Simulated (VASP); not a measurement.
The system is ZrSi7.

```xyz
8
Lattice="5.2496 0.0000 0.0000 0.0000 5.2496 0.0000 0.0000 0.0000 5.2496" Properties=species:S:1:pos:R:3 pbc="T T T"
Zr    0.0000    0.0000    0.0000
Si    3.4619    0.0000    0.0000
Si    1.7877    0.0000    0.0000
Si    0.0000    3.4619    0.0000
Si    0.0000    1.7877    0.0000
Si    0.0000    0.0000    3.4619
Si    0.0000    0.0000    1.7877
Si    2.6248    2.6248    2.6248
```

The cell was generated, and may not be a known phase.

- Program: VASP 6.6.1
- Task: relaxation of cell and atoms
- Functional: PBE
- Potentials or basis: VASP PAW PBE potentials, release 64 (Zr_sv, Si)
- Cutoff: 500 eV
- k mesh: 3 × 3 × 3
- Occupations: gaussian, width 0.2 eV
- Spin: no spin polarisation

At the start: pressure 117.9 GPa; volume 18.08 Å³/atom.

Question: How do energy, volume and symmetry change on relaxing?

Answer: Over 13 steps the energy falls by 5205.3 meV/atom and the volume is 49.20 Å³/atom (+172.0 %); space group Pm-3m (No. 221, to 0.1 Å) before and after.

Step by step:
| step | energy change (eV) | largest force (eV/Å) | pressure (GPa) | volume (Å³) |
| --- | --- | --- | --- | --- |
| 1 | 0.0000 | 2.8182 | 117.89 | 144.67 |
| 2 | -35.1665 | 0.0560 | -3.92 | 640.43 |
| 3 | -38.2860 | 4.5346 | 4.15 | 352.04 |
| 4 | -38.6532 | 2.9854 | -0.17 | 430.76 |
| 5 | -38.9127 | 3.3925 | 0.22 | 414.78 |
| 6 | -38.9395 | 3.6747 | 0.87 | 400.13 |
| 7 | -38.9330 | 3.5405 | 0.55 | 407.08 |
| 8 | -41.0824 | 1.3583 | -2.03 | 430.62 |
| 9 | -41.2651 | 0.1629 | -2.26 | 441.39 |
| 10 | -41.2714 | 0.3935 | -2.26 | 439.51 |
| 11 | -41.5202 | 1.1612 | 0.22 | 395.47 |
| 12 | -41.5649 | 0.6235 | -0.59 | 406.79 |
| 13 | -41.6424 | 0.0122 | -0.10 | 393.57 |

Final structure:
```xyz
8
Lattice="7.3284 0.0000 0.0000 0.0000 7.3284 0.0000 0.0000 0.0000 7.3284" Properties=species:S:1:pos:R:3 pbc="T T T"
Zr    7.3284    0.0000    0.0000
Si    4.7697    0.0000    0.0000
Si    2.5586    7.3284    0.0000
Si    7.3284    4.7697    0.0000
Si    7.3284    2.5586    0.0000
Si    7.3284    7.3284    4.7697
Si    7.3284    0.0000    2.5586
Si    3.6642    3.6642    3.6642
```

Caveat: the k points lie up to 0.29 Å⁻¹ apart in the final cell; the volume moved by over 15 % at a fixed basis, so the end points are rough; the highest band is partly filled, so the run has too few bands.

The PBE cell relaxation behind this (8 atoms in its input) took 8.2 min of wall time on one MPI rank of Intel Xeon (Emerald Rapids). Launch command: `mpirun -np 1 vasp_std > vasp.out`. The host was shared with other jobs.
